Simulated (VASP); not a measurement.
# AlRu (Pm-3m) in VASP: a series of runs, part 3 of 3

VASP 6.6.1. The steps go on from the part before.

**5. Vibrations by perturbation theory, LDA**

This run uses another cell than the first one, of 12.07 Å³/atom.

Input file INCAR:

```
PREC = Accurate
ENCUT = 520
EDIFF = 1E-8
ISMEAR = -1
SIGMA = 0.15
LREAL = F
LASPH = T
NELM = 80
ALGO = Fast
ISIF = 2
LWAVE = F
LCHARG = F
GGA = CA
NBANDS = 16
IBRION = 8
NSW = 1
```

Input file KPOINTS:

```
regular mesh
0
Gamma
  14 14 14
```

Input file POSCAR:

```
AlRu
1.0
    2.8899003266      0.0000000000      0.0000000000
    0.0000000000      2.8899003266      0.0000000000
    0.0000000000      0.0000000000      2.8899003266
Al Ru
1 1
Direct
    0.0000000000      0.0000000000      0.0000000000
    0.5000000000      0.5000000000      0.5000000000
```

Potentials or basis: VASP PAW LDA potentials, release 64 (Al, Ru_pv).

The run is started by

```sh
> cat potpaw_LDA.64/Al/POTCAR potpaw_LDA.64/Ru_pv/POTCAR > POTCAR
> mpirun -np 1 vasp_std > vasp.out
```

OUTCAR:

```text
PREC = Accurate
   ENCUT = 520
   EDIFF = 1E-8
   ISMEAR = -1
   LREAL = F
   LASPH = T
   NELM = 80
   ISIF = 2
   GGA = CA
   IBRION = 8
   NSW = 1

 ion  position               nearest neighbor table
   1  0.000  0.000  0.000-   2 2.50   2 2.50   2 2.50   2 2.50   2 2.50   2 2.50   2 2.50   2 2.50

   2  0.500  0.500  0.500-   1 2.50   1 2.50   1 2.50   1 2.50   1 2.50   1 2.50   1 2.50   1 2.50

  LATTYP: Found a simple cubic cell.
 ALAT       =     2.8899003266

  Lattice vectors:

 A1 = (   2.8899003266,   0.0000000000,   0.0000000000)
 A2 = (   0.0000000000,   2.8899003266,   0.0000000000)
 A3 = (   0.0000000000,   0.0000000000,   2.8899003266)

Analysis of symmetry for initial positions (statically):
=====================================================================
 Subroutine PRICEL returns:
 Original cell was already a primitive cell.

[... 687 lines left out ...]

 INTERNAL STRAIN TENSOR  FOR ION    2  DIRECTION 1   (eV/Angst):
 -----------------------------------------------------------------------------
     0.06096  0.00000  0.00000
     0.00000 -0.00785 -0.00000
     0.00000 -0.00000 -0.00785

 INTERNAL STRAIN TENSOR FOR ION    2 for displacements in x,y,z  (eV/Angst):
          X           Y           Z          XY          YZ          ZX
  --------------------------------------------------------------------------------
  x     0.00000     0.00000     0.00000     0.00000     0.00000     0.00000
  y     0.00000     0.00000     0.00000     0.00000     0.00000     0.00000
  z     0.00000     0.00000     0.00000     0.00000     0.00000     0.00000

 SECOND DERIVATIVES (NOT SYMMETRIZED)
 ------------------------------------
               1X          1Y          1Z          2X          2Y          2Z
  1X   -10.750621    0.000000    0.000000   10.750621   -0.000000    0.000000
  1Y     0.000000  -10.750621    0.000000   -0.000000   10.750621   -0.000000
  1Z    -0.000000   -0.000000  -10.750621    0.000000    0.000000   10.750621
  2X    10.750044   -0.000000   -0.000000  -10.750044    0.000000    0.000000
  2Y    -0.000000   10.750044   -0.000000    0.000000  -10.750044    0.000000
  2Z     0.000000    0.000000   10.750044   -0.000000   -0.000000  -10.750044

 Eigenvectors and eigenvalues of the dynamical matrix
 ----------------------------------------------------

   1 f  =   11.107501 THz    69.790489 2PiTHz  370.506365 cm-1    45.936914 meV
             X         Y         Z           dx          dy          dz
      0.000000  0.000000  0.000000     0.888428    0.000000   -0.000000
      1.444950  1.444950  1.444950    -0.459017    0.000000    0.000000
[... 21 lines left out ...]
   6 f/i=    0.000122 THz     0.000764 2PiTHz    0.004053 cm-1     0.000503 meV
             X         Y         Z           dx          dy          dz
      0.000000  0.000000  0.000000    -0.232537    0.223986   -0.326271
      1.444950  1.444950  1.444950    -0.450077    0.433525   -0.631499

--------------------------------------------------------------------------------------------------------

 ELASTIC MODULI CONTR FROM IONIC RELAXATION (kBar)
 Direction    XX          YY          ZZ          XY          YZ          ZX
 --------------------------------------------------------------------------------
 XX           0.0000      0.0000      0.0000      0.0000      0.0000      0.0000
 YY           0.0000      0.0000      0.0000      0.0000      0.0000      0.0000
 ZZ           0.0000      0.0000      0.0000      0.0000      0.0000      0.0000
 XY           0.0000      0.0000      0.0000      0.0000      0.0000      0.0000
 YZ           0.0000      0.0000      0.0000      0.0000      0.0000      0.0000
 ZX           0.0000      0.0000      0.0000      0.0000      0.0000      0.0000
 --------------------------------------------------------------------------------
```

stdout:

```text
POSCAR found type information on POSCAR AlRu
 POSCAR found :  2 types and       2 ions
 scaLAPACK will be used
 LDA part: xc-table for (Slater(with rela. corr.)+CA(PZ))
 , standard interpolation
 POSCAR, INCAR and KPOINTS ok, starting setup
 FFT: planning ... GRIDC
 FFT: planning ... GRID_SOFT
 FFT: planning ... GRID
 WAVECAR not read
 entering main loop
 Linear response reoptimize wavefunctions to high precision
 Linear response DOF=           2
 Linear response progress:
 first order change of Fermi-energy  -0.20640E-03
 force on displaced ion       1 direction 1 : -10.751  -0.000   0.000
 Linear response progress:
 first order change of Fermi-energy   0.21140E-02
 force on displaced ion       2 direction 1 : -10.750   0.000  -0.000
 Linear response finished
```

Run time: 89 s. Hardware: 1 thread of Intel Xeon 6975P-C (Granite Rapids), shared host; peak memory 0.36 GiB.

What came out:

* Highest phonon frequency at Γ: 371 cm⁻¹

Phonon frequencies in cm⁻¹ (negative: imaginary):
| q point | frequencies |
| --- | --- |
| (0.000, 0.000, 0.000) | 0 0 0 371 371 371 |

Caveat: the cell stands under pressure or tension, which shifts response properties.

**6. Vibrations by perturbation theory, LDA**

This run uses another cell than the first one, of 12.55 Å³/atom.

Input file INCAR:

```
SYSTEM = AlRu
ALGO = Fast
EDIFF = 1E-8
ENCUT = 520
GGA = CA
IBRION = 8
ISIF = 2
ISMEAR = -1
LASPH = .TRUE.
LCHARG = .FALSE.
LREAL = .FALSE.
LWAVE = .FALSE.
NELM = 100
NSW = 1
PREC = Accurate
SIGMA = 0.15
```

Input file KPOINTS:

```
k-points
0
G
  14 14 14
  0 0 0
```

Input file POSCAR:

```
AlRu
1.0
    2.9276575817      0.0000000000      0.0000000000
    0.0000000000      2.9276575817      0.0000000000
    0.0000000000      0.0000000000      2.9276575817
Al Ru
1 1
Direct
    0.0000000000      0.0000000000      0.0000000000
    0.5000000000      0.5000000000      0.5000000000
```

Potentials or basis: VASP PAW LDA potentials, release 64 (Al, Ru_pv).

The run is started by

```sh
> cat potpaw_LDA.64/Al/POTCAR potpaw_LDA.64/Ru_pv/POTCAR > POTCAR
> mpirun -np 1 vasp_std > vasp.out
```

OUTCAR:

```text
SYSTEM = AlRu
   EDIFF = 1E-8
   ENCUT = 520
   GGA = CA
   IBRION = 8
   ISIF = 2
   ISMEAR = -1
   LASPH = .TRUE.
   LREAL = .FALSE.
   NELM = 100
   NSW = 1
   PREC = Accurate

 ion  position               nearest neighbor table
   1  0.000  0.000  0.000-   2 2.54   2 2.54   2 2.54   2 2.54   2 2.54   2 2.54   2 2.54   2 2.54

   2  0.500  0.500  0.500-   1 2.54   1 2.54   1 2.54   1 2.54   1 2.54   1 2.54   1 2.54   1 2.54

  LATTYP: Found a simple cubic cell.
 ALAT       =     2.9276575817

  Lattice vectors:

 A1 = (   2.9276575817,   0.0000000000,   0.0000000000)
 A2 = (   0.0000000000,   2.9276575817,   0.0000000000)
 A3 = (   0.0000000000,   0.0000000000,   2.9276575817)

Analysis of symmetry for initial positions (statically):
=====================================================================
 Subroutine PRICEL returns:
 Original cell was already a primitive cell.

 Routine SETGRP: Setting up the symmetry group for a
 simple cubic supercell.

 Subroutine GETGRP returns: Found 48 space group operations
 (whereof 48 operations were pure point group operations)
 out of a pool of 48 trial point group operations.

The static configuration has the point symmetry O_h .

Analysis of symmetry for dynamics (positions and initial velocities):
=====================================================================
 Subroutine PRICEL returns:
 Original cell was already a primitive cell.

 Routine SETGRP: Setting up the symmetry group for a
 simple cubic supercell.

[... 547 lines left out ...]
 -----------------------------------------------------------------------------------
    total drift:                                0.000000     -0.000000     -0.000000

  FREE ENERGIE OF THE ION-ELECTRON SYSTEM (eV)
  ---------------------------------------------------
  free  energy   TOTEN  =       -16.2171245069 eV

  energy  without entropy=      -16.1113713139  energy(sigma->0) =      -16.16424791

[... ionic steps 2 to 3 ...]

--------------------------------------- Ionic step        4  -------------------------------------------

------------------------ aborting loop because EDIFF is reached ----------------------------------------

[... ionic steps 5 to 6 ...]

--------------------------------------- Ionic step        7  -------------------------------------------

 Free energy of the ion-electron system (eV)
  ---------------------------------------------------
  ---------------------------------------------------
  free energy    TOTEN  =        -0.63941324 eV

  energy without entropy =       -0.63941324

------------------------ aborting loop because EDIFF is reached ----------------------------------------

 INTERNAL STRAIN TENSOR  FOR ION    2  DIRECTION 1   (eV/Angst):
 -----------------------------------------------------------------------------
     0.05769  0.00000 -0.00000
     0.00000 -0.00650  0.00000
     0.00000  0.00000 -0.00650

 INTERNAL STRAIN TENSOR FOR ION    2 for displacements in x,y,z  (eV/Angst):
          X           Y           Z          XY          YZ          ZX
  --------------------------------------------------------------------------------
  x     0.00000     0.00000     0.00000     0.00000     0.00000     0.00000
  y     0.00000     0.00000     0.00000     0.00000     0.00000     0.00000
  z     0.00000     0.00000     0.00000     0.00000     0.00000     0.00000

 SECOND DERIVATIVES (NOT SYMMETRIZED)
 ------------------------------------
               1X          1Y          1Z          2X          2Y          2Z
  1X    -9.318261    0.000000   -0.000000    9.318261   -0.000000    0.000000
  1Y     0.000000   -9.318261   -0.000000   -0.000000    9.318261    0.000000
  1Z     0.000000    0.000000   -9.318261    0.000000   -0.000000    9.318261
  2X     9.328713   -0.000000    0.000000   -9.328713    0.000000    0.000000
  2Y    -0.000000    9.328713    0.000000    0.000000   -9.328713   -0.000000
  2Z     0.000000    0.000000    9.328713   -0.000000   -0.000000   -9.328713

 Eigenvectors and eigenvalues of the dynamical matrix
 ----------------------------------------------------

   1 f  =   10.342388 THz    64.983140 2PiTHz  344.984927 cm-1    42.772660 meV
             X         Y         Z           dx          dy          dz
      0.000000  0.000000  0.000000    -0.000000   -0.000000   -0.888318
      1.463829  1.463829  1.463829     0.000000    0.000000    0.459229
[... 21 lines left out ...]
   6 f/i=    0.002365 THz     0.014858 2PiTHz    0.078879 cm-1     0.009780 meV
             X         Y         Z           dx          dy          dz
      0.000000  0.000000  0.000000     0.459229   -0.000000   -0.000000
      1.463829  1.463829  1.463829     0.888318    0.000000    0.000000

--------------------------------------------------------------------------------------------------------

 ELASTIC MODULI CONTR FROM IONIC RELAXATION (kBar)
 Direction    XX          YY          ZZ          XY          YZ          ZX
 --------------------------------------------------------------------------------
 XX           0.0000      0.0000      0.0000      0.0000      0.0000      0.0000
 YY           0.0000      0.0000      0.0000      0.0000      0.0000      0.0000
 ZZ           0.0000      0.0000      0.0000      0.0000      0.0000      0.0000
 XY           0.0000      0.0000      0.0000      0.0000      0.0000      0.0000
 YZ           0.0000      0.0000      0.0000      0.0000      0.0000      0.0000
 ZX           0.0000      0.0000      0.0000      0.0000      0.0000      0.0000
 --------------------------------------------------------------------------------
```

OSZICAR:

```text
N       E                     dE             d eps       ncg     rms          rms(c)
DAV:   1     0.115260833443E+03    0.11526E+03   -0.97260E+03  2968   0.133E+03
DAV:   2    -0.146093376611E+02   -0.12987E+03   -0.12452E+03  3068   0.357E+02
DAV:   3    -0.168999612869E+02   -0.22906E+01   -0.22272E+01  3392   0.486E+01
DAV:   4    -0.169182000519E+02   -0.18239E-01   -0.18227E-01  3416   0.445E+00
[... 43 lines left out ...]
RMM:  10    -0.639413090108E+00   -0.10023E-05   -0.19313E-07 13345   0.424E-04    0.395E-05
RMM:  11    -0.639413291079E+00   -0.20097E-06   -0.10911E-07 13200   0.237E-04    0.157E-05
RMM:  12    -0.639413269601E+00    0.21478E-07   -0.64753E-08 14013   0.157E-04    0.899E-06
RMM:  13    -0.639413247106E+00    0.22495E-07   -0.33877E-08 12980   0.119E-04    0.702E-07
RMM:  14    -0.639413239362E+00    0.77438E-08   -0.18816E-08 13851   0.921E-05    0.130E-06
 Linear response finished
```

stdout:

```text
POSCAR found type information on POSCAR AlRu
 POSCAR found :  2 types and       2 ions
 scaLAPACK will be used
 LDA part: xc-table for (Slater(with rela. corr.)+CA(PZ))
 , standard interpolation
 POSCAR, INCAR and KPOINTS ok, starting setup
 FFT: planning ... GRIDC
 FFT: planning ... GRID_SOFT
 FFT: planning ... GRID
 WAVECAR not read
 entering main loop
 Linear response reoptimize wavefunctions to high precision
 Linear response DOF=           2
 Linear response progress:
 first order change of Fermi-energy  -0.19561E-03
 force on displaced ion       1 direction 1 :  -9.318   0.000   0.000
 Linear response progress:
 first order change of Fermi-energy   0.21147E-02
 force on displaced ion       2 direction 1 :  -9.329  -0.000   0.000
 Linear response finished
```

Run time: 81 s. Hardware: 1 thread of Intel Xeon 6975P-C (Granite Rapids), shared host; peak memory 0.33 GiB.

What came out:

| Property | Result |
| --- | --- |
| Highest phonon frequency at Γ | 345 cm⁻¹ |

Phonon frequencies in cm⁻¹ (negative: imaginary):
```
              q point        frequencies
(0.000, 0.000, 0.000)  0 0 0 345 345 345
```

Caveat: the cell stands under pressure or tension, which shifts response properties.
